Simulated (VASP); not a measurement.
VRu:

```
CELL_PARAMETERS angstrom
2.99000 0.00000 0.00000
0.00000 2.99000 0.00000
0.00000 0.00000 2.99000
ATOMIC_POSITIONS crystal
V 0.50000 0.50000 0.50000
Ru 0.00000 0.00000 0.00000
```

Base run:

| Item | Value |
| --- | --- |
| Program | VASP 6.6.1 |
| Functional | PBEsol |
| Potentials or basis | VASP PAW PBE potentials, release 64 (V_sv, Ru_pv) |
| Cutoff | 500 eV |
| k mesh | 14 × 14 × 14 |
| Occupations | gaussian, width 0.1 eV |
| Spin | collinear spin, ferromagnetic start |
| Starting moments | [0.3, 0.0] μB |

Its results: pressure -5.0 GPa; net moment 0.00 μB per cell.

Q: The run is repeated on the same cell with these changes: k mesh from 14 × 14 × 14 to 6 × 6 × 6; moments at the start from [0.3, 0.0] to [2.0, 0.0]. What comes out?

A: Pressure -5.2 GPa; net moment 0.18 μB per cell; site moments V +0.18; Ru -0.01 μB.

Caveats: the cell stands under tension; the PAW data sets were made with another functional, which shifts forces and pressure a little; a moment this small can come from the mesh or the smearing (at least some runs).

Of two timed runs behind this (PBEsol single point; inputs of 2 atoms), the shorter took 49 s of wall time and the longer 2.1 min, on one MPI rank of Intel Xeon 8481C. Launch command: `mpirun -np 1 vasp_std > vasp.out`. The hosts were shared, so the times are rough.
